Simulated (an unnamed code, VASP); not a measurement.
# Two plane-wave programs on ScSi3C4

```
Sc Si C
1.0
     4.54554    0.00000    0.00000
     0.00000    4.54554    0.00000
     0.00000    0.00000    4.54554
Sc Si C
1 3 4
Direct
  0.00000 0.00000 0.00000
  0.00000 0.50000 0.50000
  0.50000 0.00000 0.50000
  0.50000 0.50000 0.00000
  0.27091 0.27091 0.27091
  0.72909 0.72909 0.27091
  0.27091 0.72909 0.72909
  0.72909 0.27091 0.72909
```

Change from the starting cell: species swapped into the Zn3CdS4 type (P-43m, No. 215).

Alike in both runs: functional PBE; k mesh 4 × 4 × 4; occupations gaussian, width 0.1 eV; no spin polarisation.

The unnamed code relaxed the structure, and its values are those at the end. VASP's run is a single point on that final structure, the one shown.

|  | VASP | unnamed code |
| --- | --- | --- |
| version | VASP 6.6.1 | unnamed code |
| potentials or method | VASP PAW PBE potentials, release 64 (Sc_sv, Si, C) | scalar-relativistic, plane waves, PAW |
| plane-wave cutoff (eV) | 520 | 420 |
| valence electrons in the cell | 39 | 39 |

```csv
,VASP,unnamed code,unnamed code less VASP
gap on the k mesh at the Fermi level (eV),none,none,-
pressure (GPa),0.0,-0.1,-0.15
rms of the force components (eV/Å),0.027,0.012,-0.0144
```

A gap of «none» marks a metal or a gap that the smearing closes.

Run times:

|  | unnamed code | VASP |
| --- | --- | --- |
| wall time | 18 s | not given |
| run on | 1 thread | 1 core |
| processor | Arm Neoverse V2 | Intel Xeon 6975P-C (Granite Rapids) |
| launch command | `dft run input.yaml --threads 1 --pin off --max-ram 2048MiB --backend cpu --events-out ev --progress --plain --runs-dir out` | `mpirun -np 1 vasp_std > vasp.out` |

Each time is that of a single run on a shared host, so it is rough. The unnamed code's time covers its whole relaxation, of 6 steps. The unnamed code was a development build. These times show the scale of the cost.
